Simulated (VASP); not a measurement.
SnS2: single point with PBE+D3(BJ)

System: SnS2, a slab with vacuum.

```xyz
3
Lattice="3.8850 0.0000 0.0000 -1.9425 3.3645 0.0000 0.0000 0.0000 31.9155" Properties=species:S:1:pos:R:3 pbc="T T T"
S     0.0000    0.0000   14.5512
S     1.9425    1.1215   17.3652
Sn    0.0000    2.2430   15.9582
```

- Program: VASP 6.6.1
- Task: single point
- Functional: PBE
- Dispersion: D3(BJ)
- Potentials or basis: VASP PAW PBE potentials, release 64 (S, Sn_d)
- Cutoff: 400 eV
- k mesh: 9 × 9 × 1
- Occupations: gaussian, width 0.02 eV
- Spin: no spin polarisation
- Dipole correction: yes
- Further INCAR settings: ALGO = Normal; EDIFF = 1e-06; NBANDS = 20; NELMDL = -8

- Largest force: 0.015 eV/Å
- Band gap on the k mesh: 1.55 eV (least direct gap 1.74 eV)
- Dispersion energy per atom: -0.208 eV

Forces on the atoms (eV/Å):
```
S    0.000  0.000  0.015
S    0.000  0.000 -0.015
Sn   0.000  0.000  0.000
```

Levels at points of the mesh, in eV from the valence-band top:
```csv
k point,band 11,band 12,band 13,band 14,band 15,band 16
"(0.00, 0.00, 0.00)",-0.36,-0.36,-0.28,1.64,3.31,4.98
```

Run time: 85 s on 1 thread of Intel(R) Xeon(R) Platinum 8259CL CPU @ 2.50GHz (Skylake/Cascade Lake), on a shared host, peak memory 0.4 GiB.

Caveat: spin-orbit coupling is left out, which moves the levels of the heavy elements.
